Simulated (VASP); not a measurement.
Write the native input for VASP 6.6.1 that does the following.

| Property | Result |
| --- | --- |
| Task | single point |
| Functional | PBE |
| Potentials or basis | VASP PAW PBE potentials, release 64 (Ti_sv, W_sv) |
| Cutoff | 400 eV |
| k mesh | 4 × 4 × 2 |
| Occupations | methfessel-paxton, width 0.1 eV |
| Spin | no spin polarisation |
| Dipole correction | no |
| Further INCAR settings | ALGO = Normal; EDIFF = 1e-06; NBANDS = 104 |

The structure of Ti14W (a cell with a defect) lies in POSCAR:

```
Ti14W
1.0
    5.8787149800      0.0000000600      0.0000000000
   -2.9393575400      5.0911164800      0.0000000000
    0.0000000000      0.0000000000      9.2970418700
Ti W
14 1
Direct
    0.1598030149      0.3423936571      0.1230209583
    0.3346266751      0.1698945572      0.8756829445
    0.1637333979      0.8460933878      0.1256307131
    0.3292818768      0.6884161842      0.3743739190
    0.1666231806      0.8224930634      0.6255716691
    0.3319393405      0.6661039859      0.8740344632
    0.6584562909      0.3417042150      0.1250713954
    0.8106363624      0.1718518825      0.3740147725
    0.6847418476      0.3391173558      0.6252393053
    0.8361506676      0.1701995924      0.8739321726
    0.6569072097      0.8453259668      0.1173783033
    0.8144535839      0.6911426924      0.3755165405
    0.6825489587      0.8212389120      0.6237591571
    0.8381749331      0.6666036739      0.8817590707
    0.2463036957      0.2533047496      0.4996083770
```

The input as run:

INCAR

```
ALGO = Normal ; EDIFF = 1E-6
ENCUT = 400 ; GGA = PE
GGA_COMPAT = False ; ISIF = 2
ISMEAR = 1 ; LASPH = True
LCHARG = False ; LREAL = False
LWAVE = False ; NBANDS = 104
NELM = 120 ; PREC = Accurate
SIGMA = 0.1
```

KPOINTS

```
k-points
0
Gamma
  4 4 2
```

Potentials or basis: VASP PAW PBE potentials, release 64 (Ti_sv, W_sv).

The run is started by

```console
$ cat potpaw_PBE.64/Ti_sv/POTCAR potpaw_PBE.64/W_sv/POTCAR > POTCAR
$ mpirun -np 1 vasp_std > vasp.out
```

It gave:

```yaml
Pressure: -5.1 GPa
Largest_force: 0.038 eV/Å
Band_gap_on_the_k_mesh: zero (bands 91 and 92 overlap by 0.35 eV)
```

Caveat: spin-orbit coupling is left out, which moves the levels of the heavy elements.

Wall time 25 min on 1 thread of Intel Xeon 8259CL, with other jobs on the host, peak memory 0.48 GiB.
